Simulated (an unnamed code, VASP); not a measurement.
## Two plane-wave programs on Cr

```
CELL_PARAMETERS angstrom
-1.51048 1.51048 1.51048
1.51048 -1.51048 1.51048
1.51048 1.51048 -1.51048
ATOMIC_POSITIONS crystal
Cr 0.00000 0.00000 0.00000
```

Alike in both runs: task single point; functional PBE; k mesh 20 × 20 × 20; occupations gaussian, width 0.1 eV; no spin polarisation.

|  | VASP | unnamed code |
| --- | --- | --- |
| version | VASP 6.6.1 | unnamed code |
| potentials or method | VASP PAW PBE potentials, release 64 (Cr_pv) | scalar-relativistic, plane waves, PAW |
| plane-wave cutoff (eV) | 520 | 420 |
| valence electrons in the cell | 12 | 14 |

|  | VASP | unnamed code | unnamed code less VASP |
| --- | --- | --- | --- |
| gap on the k mesh at the Fermi level (eV) | none | none | - |
| pressure (GPa) | -31.4 | -31.2 | +0.19 |

A gap of «none» marks a metal or a gap that the smearing closes. Both programs put the cell under strong tension, so it lies far from rest at this level. VASP's potentials hold 12 valence electrons a cell and the unnamed code's 14, so a difference there can come from the potentials and not from the codes.

Noted on VASP's run: the cell as given lies far from equilibrium.

Time and hardware:

|  | VASP | unnamed code |
| --- | --- | --- |
| wall time | not given | 4.8 s |
| run on | 1 core | 1 thread |
| processor | AMD EPYC 7571 | not recorded |
| launch command | `mpirun -np 1 vasp_std > vasp.out` | `dft run input.yaml --threads 1 --pin off --max-ram 1331MiB --backend cpu --events-out ev --progress --plain --runs-dir out` |

Each run was timed once on a shared host, so it is rough. A time includes anything else that the run computed. The unnamed code was a development build. These times show the scale of the cost.
